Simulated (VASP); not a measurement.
A run of VASP 6.6.1:

INCAR

```
  PREC = Accurate
  ENCUT = 400
  EDIFF = 1E-6
  ISMEAR = -1
  SIGMA = 0.01
  LREAL = Auto
  LASPH = True
  NELM = 120
  ALGO = Normal
  ISIF = 2
  LWAVE = False
  LCHARG = False
  NELECT = 278.0
  NBANDS = 158
  GGA_COMPAT = False
```

KPOINTS

```
Automatic mesh
0
Gamma
  1 1 1
  0.25 0.25 0.25
```

File POSCAR:

```
InGa14As16
1.0
   -5.6649742000      5.6649742000     -5.6649742000
    5.6649742000      5.6649742000      5.6649742000
    5.6649742000     -5.6649742000     -5.6649742000
In Ga As
1 14 16
Direct
    0.0159495000      0.0157087500      0.0157511500
   -0.0024883900      0.2517481200      0.7347787000
   -0.0030398700      0.4867771100      0.4994839300
    0.0134204900      0.7565117900      0.2647266100
    0.2524246900     -0.0029675500      0.7350547000
    0.2538629700      0.4907709100      0.2494144700
    0.2519601800      0.7476042700     -0.0003640900
    0.4871396300     -0.0033564700      0.4995920900
    0.4912922100      0.2534109200      0.2493784800
    0.5031896100      0.5029895300     -0.0108905500
    0.4994766800      0.7376914800      0.7504212200
    0.7568714900      0.0126855900      0.2647067400
    0.7478897800      0.2513418400     -0.0004203300
    0.7383735000      0.4990483200      0.7508527800
    0.7497561500      0.7491766600      0.4971860100
    0.0033031100      0.0027993300      0.7395426300
    0.0262855600      0.2500517200      0.4976346300
    0.0024080700      0.4976242700      0.2521610600
   -0.0000965900      0.7374749000      0.0019782100
    0.2504886100      0.0259489500      0.4978174300
    0.2691535700      0.2686544300      0.2998726400
    0.2515410700      0.4966100000     -0.0021913100
    0.2483617700      0.7468348600      0.7466775900
    0.4981475100      0.0019872100      0.2522309700
    0.4971116200      0.2512548600     -0.0021443800
    0.4720710100      0.4714751400      0.7215475500
    0.5007151500      0.7511189700      0.5013092100
    0.7376380300     -0.0007274300      0.0019072800
    0.7474247400      0.2478017700      0.7467171800
    0.7515138300      0.5001827400      0.5015019500
    0.7517013800      0.7511378100      0.2480055400
```

Potentials or basis: VASP PAW LDA potentials, release 64 (In_d, Ga_d, As).

The run is started by

```console
$ cat potpaw_LDA.64/In_d/POTCAR potpaw_LDA.64/Ga_d/POTCAR potpaw_LDA.64/As/POTCAR > POTCAR
$ mpirun -np 1 vasp_std > vasp.out
```

Hardware: 1 thread of Intel Xeon 8259CL (shared host).

**Question.** Estimate the wall time of this run.

**Answer.** It took 3.2 min on 1 thread of Intel Xeon 8259CL, with other jobs on the host, peak memory 0.46 GiB. Counts: scf iterations 17, k points 1.
